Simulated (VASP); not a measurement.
# MgSe (F-43m) in VASP: further runs

Runs on MgSe. Level: PBE. Tasks: single point.

Everything below comes from runs of VASP 6.6.1. Logs are shortened: lines on timing, memory, paths and dates and some standing lists are left out, and cuts for length are marked.

### 1 The cell of the first run

Symmetry: F-43m, No. 216, cubic system. Conventional cell: a = 5.977 Å, b = 5.977 Å, c = 5.977 Å, α = 90.00°, β = 90.00°, γ = 90.00°. Mg (site symmetry -43m) has 4 Se at 2.59 Å within 3.4 Å. Se (site symmetry -43m) has 4 Mg at 2.59 Å within 3.4 Å.

### 2 Single point, PBE

INCAR

```
ALGO = Normal
EDIFF = 1E-6
ENCUT = 600
GGA = PE
GGA_COMPAT = False
ISIF = 2
ISMEAR = 0
LASPH = True
LCHARG = True
LELF = True
LREAL = False
LVHAR = True
LWAVE = False
NBANDS = 11
NELM = 120
PREC = Accurate
SIGMA = 0.01
```

KPOINTS

```
k-points
0
Gamma
  5 5 5
```

POSCAR

```
MgSe
1.0
    0.0000000000      2.9885903478      2.9885903478
    2.9885903478      0.0000000000      2.9885903478
    2.9885903478      2.9885903478      0.0000000000
Mg Se
1 1
Direct
    0.0000000000      0.0000000000      0.0000000000
    0.2500000000      0.2500000000      0.2500000000
```

Potentials or basis: VASP PAW PBE potentials, release 64 (Mg, Se).

On the command line:

```console
cat potpaw_PBE.64/Mg/POTCAR potpaw_PBE.64/Se/POTCAR > POTCAR
mpirun -np 1 vasp_std > vasp.out
```

OUTCAR:

```text
EDIFF = 1E-6
   ENCUT = 600
   GGA = PE
   ISIF = 2
   ISMEAR = 0
   LASPH = True
   LREAL = False
   NELM = 120
   PREC = Accurate

 ion  position               nearest neighbor table
   1  0.000  0.000  0.000-   2 2.59   2 2.59   2 2.59   2 2.59
   2  0.250  0.250  0.250-   1 2.59   1 2.59   1 2.59   1 2.59

  LATTYP: Found a face centered cubic cell.
 ALAT       =     5.9771806956

  Lattice vectors:

 A1 = (   0.0000000000,   2.9885903478,   2.9885903478)
 A2 = (   2.9885903478,   0.0000000000,   2.9885903478)
 A3 = (   2.9885903478,   2.9885903478,   0.0000000000)

Analysis of symmetry for initial positions (statically):
=====================================================================
 Subroutine PRICEL returns:
 Original cell was already a primitive cell.

 Routine SETGRP: Setting up the symmetry group for a
 face centered cubic supercell.

 Subroutine GETGRP returns: Found 24 space group operations
 (whereof 24 operations were pure point group operations)
 out of a pool of 48 trial point group operations.

The static configuration has the point symmetry T_d .

Analysis of symmetry for dynamics (positions and initial velocities):
=====================================================================
 Subroutine PRICEL returns:
 Original cell was already a primitive cell.

 Routine SETGRP: Setting up the symmetry group for a
 face centered cubic supercell.

 Subroutine GETGRP returns: Found 24 space group operations
 (whereof 24 operations were pure point group operations)
 out of a pool of 48 trial point group operations.

The dynamic configuration has the point symmetry T_d .

 Subroutine INISYM returns: Found 24 space group operations
 (whereof 24 operations are pure point group operations),
 and found     1 'primitive' translations

----------------------------------------------------------------------------------------

                                     Primitive cell

  volume of cell :      53.3862

  direct lattice vectors                    reciprocal lattice vectors
     0.000000000  2.988590348  2.988590348    -0.167302956  0.167302956  0.167302956
     2.988590348  0.000000000  2.988590348     0.167302956 -0.167302956  0.167302956
     2.988590348  2.988590348  0.000000000     0.167302956  0.167302956 -0.167302956

  length of vectors
     4.226505002  4.226505002  4.226505002     0.289777220  0.289777220  0.289777220

  position of ions in fractional coordinates (direct lattice)
     0.000000000  0.000000000  0.000000000
     0.250000000  0.250000000  0.250000000

  ion indices of the primitive-cell ions
   primitive index   ion index
                 1           1
                 2           2

----------------------------------------------------------------------------------------

 KPOINTS: k-points

Automatic generation of k-mesh.
 Grid dimensions read from file:
 generate k-points for:    5    5    5

 Generating k-lattice:

  Cartesian coordinates                     Fractional coordinates (reciprocal lattice)
    -0.033460591  0.033460591  0.033460591     0.200000000  0.000000000  0.000000000
     0.033460591 -0.033460591  0.033460591     0.000000000  0.200000000  0.000000000
     0.033460591  0.033460591 -0.033460591     0.000000000  0.000000000  0.200000000

  Length of vectors
     0.057955444  0.057955444  0.057955444

  Shift w.r.t. Gamma in fractional coordinates (k-lattice)
     0.000000000  0.000000000  0.000000000

 Subroutine IBZKPT returns following result:
 ===========================================

 Found     10 irreducible k-points:

 Following reciprocal coordinates:
            Coordinates               Weight
  0.000000  0.000000  0.000000      1.000000
  0.200000  0.000000  0.000000      8.000000
  0.400000  0.000000  0.000000      8.000000
  0.200000  0.200000  0.000000      6.000000
  0.400000  0.200000  0.000000     24.000000
 -0.400000  0.200000  0.000000     24.000000
 -0.200000  0.200000  0.000000     12.000000
  0.400000  0.400000  0.000000      6.000000
 -0.400000  0.400000  0.000000     12.000000
 -0.400000  0.400000  0.200000     24.000000
   k-points           NKPTS =     10   k-points in BZ     NKDIM =     10   number of bands    NBANDS=     11
   number of dos      NEDOS =    301   number of ions     NIONS =      2
   total plane-waves  NPLWV =  46656
   dimension x,y,z NGX =    36 NGY =   36 NGZ =   36
   dimension x,y,z NGXF=    72 NGYF=   72 NGZF=   72
   ions per type =               1   1
   NGX,Y,Z   is equivalent  to a cutoff of  14.16, 14.16, 14.16 a.u.
   NGXF,Y,Z  is equivalent  to a cutoff of  28.32, 28.32, 28.32 a.u.
 SYSTEM =  unknown system
   PREC   = accura    normal or accurate (medium, high low for compatibility)
   ISTART =      0    job   : 0-new  1-cont  2-samecut
   ICHARG =      2    charge: 1-file 2-atom 10-const
   ISPIN  =      1    spin polarized calculation?
   LNONCOLLINEAR =      F non collinear calculations
   LSORBIT =      F    spin-orbit coupling
   LASPH  =      T    aspherical Exc in radial PAW
   ENCUT  =  600.0 eV  44.10 Ry    6.64 a.u.   8.44  8.44  8.44*2*pi/ulx,y,z
   NELM   =    120;   NELMIN=  2; NELMDL= -5     # of ELM steps
   EDIFF  = 0.1E-05   stopping-criterion for ELM
   LREAL  =      F    real-space projection
   EDIFFG = 0.1E-04   stopping-criterion for IOM
   NSW    =      0    number of steps for IOM
   IBRION =     -1    ionic relax: 0-MD 1-quasi-New 2-CG
   NFREE  =      0    steps in history (QN), initial steepest desc. (CG)
   ISIF   =      2    stress and relaxation
   ISYM   =      2    0-nonsym 1-usesym 2-fastsym
   POTIM  = 0.5000    time-step for ionic-motion
   TEBEG  =    0.0;   TEEND  =   0.0 temperature during run
   PSTRESS=    0.0 pullay stress
   NELECT =       8.0000    total number of electrons
   NUPDOWN=      -1.0000    fix difference up-down
   EMIN   =  10.00;   EMAX   =-10.00  energy-range for DOS
   EFERMI =   0.00;   METHOD = LEGACY
   ISMEAR =     0;   SIGMA  =   0.01  broadening in eV -4-tet -1-fermi 0-gaus
   EFERMI_NEDOS =   21; number of points for ismear=-14 and -15
   IALGO  =     38    algorithm
   IMIX   =      4    mixing-type and parameters
     AMIX     =   0.40;   BMIX     =  1.00
     AMIX_MAG =   1.60;   BMIX_MAG =  1.00
  volume/ion in A,a.u.               =      26.69       180.13
  Fermi-wavevector in a.u.,A,eV,Ry     =   0.869551  1.643213 10.287625  0.756119
  Thomas-Fermi vector in A             =   1.988389
   LORBIT       =      0    0 simple, 1 ext, 2 COOP (PROOUT), +10 PAW based schemes
   GGA     = PE    functional components
   LHFCALC =     F    Hartree Fock is set to
   AEXX    =    0.0000 exact exchange contribution
   IVDW    =     0    specifies the selected vdW correction
   LEPSILON=     F    determine dielectric tensor
   LRPA    =     F    only Hartree local field effects (RPA)
 non-spin polarized calculation
 Gauss-broadening in eV      SIGMA  =   0.01
  energy-cutoff  :      600.00
  volume of cell :       53.39
 maximum number of plane-waves:      1807
 NGX is ok and might be reduce to    36
   NGX = 17   NGY = 17   NGZ = 17

 number of electron       8.0000000 magnetization

 Free energy of the ion-electron system (eV)
  ---------------------------------------------------
  ext. energy  EPLUGINS =         0.00000000
  ---------------------------------------------------
  free energy    TOTEN  =        -7.51520946 eV

  energy without entropy =       -7.51520946  energy(sigma->0) =       -7.51520946

 E-fermi :   0.6279     XC(G=0):  -8.1232

 val. band max:        0.5845054253   @ k =   0.0000   0.0000   0.0000
 cond. band min:       3.1571969401   @ k =   0.0000   0.0000   0.0000
 fundamental gap:      2.5726915148
 Fermi energy:         0.6278954764

 k-point     1 :       0.0000    0.0000    0.0000
  band No.  band energies     occupation
      1     -10.9685      2.00000
      2       0.5845      2.00000
      3       0.5845      2.00000
      4       0.5845      2.00000
      5       3.1572      0.00000
      6       7.6570      0.00000
      7       7.6570      0.00000
      8       7.6570      0.00000
      9      10.8311      0.00000
     10      10.8311      0.00000
     11      12.1444      0.00000

 k-point     2 :       0.2000    0.0000    0.0000
  band No.  band energies     occupation
      1     -10.7985      2.00000
      2      -0.9001      2.00000
      3       0.4488      2.00000
      4       0.4488      2.00000
      5       4.4617      0.00000
      6       7.4983      0.00000
      7       7.9433      0.00000
      8       7.9433      0.00000
      9      10.1238      0.00000
     10      10.1238      0.00000
     11      11.6802      0.00000

 k-point     3 :       0.4000    0.0000    0.0000
  band No.  band energies     occupation
      1     -10.4895      2.00000
      2      -2.3552      2.00000
      3       0.2550      2.00000
      4       0.2550      2.00000
      5       4.7874      0.00000
      6       7.5888      0.00000
      7       7.5888      0.00000
      8       8.5416      0.00000
      9      11.5226      0.00000
     10      11.8376      0.00000
     11      11.8376      0.00000

 k-point     4 :       0.2000    0.2000    0.0000
  band No.  band energies     occupation
      1     -10.7422      2.00000
      2      -0.8687      2.00000
      3       0.1496      2.00000
      4       0.1496      2.00000
      5       4.9662      0.00000
      6       6.4943      0.00000
      7       8.4132      0.00000
      8       8.7056      0.00000
      9       8.7056      0.00000
     10      11.4666      0.00000
     11      14.1474      0.00000
[... 43 lines left out ...]
 k-point     8 :       0.4000    0.4000    0.0000
  band No.  band energies     occupation
      1     -10.3329      2.00000
      2      -2.1312      2.00000
      3      -0.4168      2.00000
      4      -0.4168      2.00000
      5       4.2996      0.00000
      6       5.5916      0.00000
      7      10.1814      0.00000
      8      10.9731      0.00000
      9      10.9731      0.00000
     10      13.3320      0.00000
     11      14.9075      0.00000

 k-point     9 :      -0.4000    0.4000    0.0000
  band No.  band energies     occupation
      1     -10.2597      2.00000
      2      -2.1032      2.00000
      3      -1.1192      2.00000
      4      -0.3556      2.00000
      5       4.6637      0.00000
      6       6.4522      0.00000
      7       9.9963      0.00000
      8      10.3872      0.00000
      9      10.4841      0.00000
     10      12.3685      0.00000
     11      15.0373      0.00000

 k-point    10 :      -0.4000    0.4000    0.2000
  band No.  band energies     occupation
      1     -10.3001      2.00000
      2      -1.9763      2.00000
      3      -1.0926      2.00000
      4      -0.4592      2.00000
      5       5.7245      0.00000
      6       7.0707      0.00000
      7       7.5712      0.00000
      8       9.7541      0.00000
      9      11.0738      0.00000
     10      12.2292      0.00000
     11      15.0133      0.00000

------------------------ aborting loop because EDIFF is reached ----------------------------------------

  FORCE on cell =-STRESS in cart. coord.  units (eV):
  Direction    XX          YY          ZZ          XY          YZ          ZX
  --------------------------------------------------------------------------------------
  -------------------------------------------------------------------------------------
  Total        0.1291679      0.1291679      0.1291679     -0.0000000      0.0000000     -0.0000000
  in kB        3.8764674      3.8764674      3.8764674     -0.0000000      0.0000000     -0.0000000
  external PRESSURE =       3.8764674 kB  Pullay stress =       0.0000000 kB

 VOLUME and BASIS-vectors are now :
 -----------------------------------------------------------------------------
  energy-cutoff  :      600.00
  volume of cell :       53.39
      direct lattice vectors                 reciprocal lattice vectors
     0.000000000  2.988590348  2.988590348    -0.167302956  0.167302956  0.167302956
     2.988590348  0.000000000  2.988590348     0.167302956 -0.167302956  0.167302956
     2.988590348  2.988590348  0.000000000     0.167302956  0.167302956 -0.167302956

 POSITION                                       TOTAL-FORCE (eV/Angst)
 -----------------------------------------------------------------------------------
      0.00000      0.00000      0.00000         0.000000      0.000000      0.000000
      1.49430      1.49430      1.49430        -0.000000     -0.000000     -0.000000
 -----------------------------------------------------------------------------------
    total drift:                                0.000000      0.000000      0.000000

  FREE ENERGIE OF THE ION-ELECTRON SYSTEM (eV)
  ---------------------------------------------------
  free  energy   TOTEN  =        -7.5152094605 eV

  energy  without entropy=       -7.5152094605  energy(sigma->0) =       -7.51520946
```

Run time: 9 s. Hardware: 1 thread of Intel Xeon Platinum 8488C (Sapphire Rapids), shared host; peak memory 0.2 GiB.

What came out:

```
Free energy            : -7.5152 eV
Pressure               : 0.4 GPa
Band gap on the k mesh : 2.57 eV, direct
```

Levels at points of the mesh, in eV from the valence-band top:
| k point | band 1 | band 2 | band 3 | band 4 | band 5 | band 6 | band 7 | band 8 |
| --- | --- | --- | --- | --- | --- | --- | --- | --- |
| (0.00, 0.00, 0.00) | -11.55 | 0.00 | 0.00 | 0.00 | 2.57 | 7.07 | 7.07 | 7.07 |

### 3 Single point, PBE

This run uses another cell than the first one, of 27.22 Å³/atom, 1.020 times its volume.

INCAR

```
ALGO     = Normal         # electronic algorithm
EDIFF    = 1E-6           # SCF threshold, eV
ENCUT    = 600            # plane-wave cutoff, eV
GGA      = PE             # functional
GGA_COMPAT= False        
ISIF     = 2              # what is computed and relaxed
ISMEAR   = 0              # smearing method
LASPH    = True           # aspherical terms in the spheres
LCHARG   = False          # write CHGCAR
LREAL    = False          # projectors in reciprocal space
LWAVE    = False          # write WAVECAR
NBANDS   = 11             # bands
NELM     = 120            # most SCF steps
PREC     = Accurate       # precision mode
SIGMA    = 0.01           # smearing width, eV
```

KPOINTS is that of step 2.

POSCAR

```
MgSe
1.0
    0.0000000000      3.0079973225      3.0079973225
    3.0079973225      0.0000000000      3.0079973225
    3.0079973225      3.0079973225      0.0000000000
Mg Se
1 1
Direct
    0.0000000000      0.0000000000      0.0000000000
    0.2500000000      0.2500000000      0.2500000000
```

Potentials or basis: VASP PAW PBE potentials, release 64 (Mg, Se).

On the command line:

```console
cat potpaw_PBE.64/Mg/POTCAR potpaw_PBE.64/Se/POTCAR > POTCAR
mpirun -np 1 vasp_std > vasp.out
```

Wall time 11 s (1 thread of Intel Xeon Platinum 8488C (Sapphire Rapids), shared host); peak memory 0.2 GiB.

The run converged. Its results:

- Free energy: -7.5148 eV
- Pressure: -0.5 GPa
- Band gap on the k mesh: 2.49 eV, direct

Levels at points of the mesh, in eV from the valence-band top:
```tsv
k point	band 1	band 2	band 3	band 4	band 5	band 6	band 7	band 8	band 9
(0.00, 0.00, 0.00)	-11.49	0.00	0.00	0.00	2.49	7.02	7.02	7.02	10.20
```

### 4 Single point, PBE

This run uses another cell than the first one, of 27.74 Å³/atom, 1.039 times its volume.

INCAR

```
SYSTEM = MgSe
PREC = Accurate
ENCUT = 600
EDIFF = 1E-6
ISMEAR = 0
SIGMA = 0.01
LREAL = .False.
LASPH = .True.
NELM = 120
ALGO = Normal
ISIF = 2
LWAVE = .False.
LCHARG = .False.
GGA = PE
NBANDS = 11
GGA_COMPAT = .False.
```

KPOINTS

```
regular mesh
0
Gamma
  5 5 5
  0 0 0
```

POSCAR

```
MgSe
1.0
    0.0000000000      3.0271570576      3.0271570576
    3.0271570576      0.0000000000      3.0271570576
    3.0271570576      3.0271570576      0.0000000000
Mg Se
1 1
Direct
    0.0000000000      0.0000000000      0.0000000000
    0.2500000000      0.2500000000      0.2500000000
```

On the command line:

```console
cat potpaw_PBE.64/Mg/POTCAR potpaw_PBE.64/Se/POTCAR > POTCAR
mpirun -np 1 vasp_std > vasp.out
```

It took 12 s on 1 thread of Intel Xeon Platinum 8488C (Sapphire Rapids), shared host; peak memory 0.2 GiB.

It converged, with:

- Free energy: -7.5090 eV
- Pressure: -1.3 GPa
- Band gap on the k mesh: 2.41 eV, direct

Levels at points of the mesh, in eV from the valence-band top:
| k point | band 1 | band 2 | band 3 | band 4 | band 5 | band 6 | band 7 | band 8 |
| --- | --- | --- | --- | --- | --- | --- | --- | --- |
| (0.00, 0.00, 0.00) | -11.44 | 0.00 | 0.00 | 0.00 | 2.41 | 6.97 | 6.97 | 6.97 |

A hybrid or GW would open this gap; PBE tends to underestimate it.

### 5 Summary

| cell | gap on the mesh (eV) | pressure (GPa) |
| --- | --- | --- |
| a = 4.227 Å, angles 60.0°, 2 atoms | 2.57 | 0.4 |
| a = 4.254 Å, angles 60.0°, 2 atoms | 2.49 | -0.5 |
| a = 4.281 Å, angles 60.0°, 2 atoms | 2.41 | -1.3 |

Alike in all rows: task single point; level PBE; potentials or basis VASP PAW PBE potentials, release 64 (Mg, Se); no spin polarisation; k mesh 5 × 5 × 5; cutoff (eV) 600; smearing gaussian 0.01 eV.

Absolute energies hang on the potentials; compare differences alone.
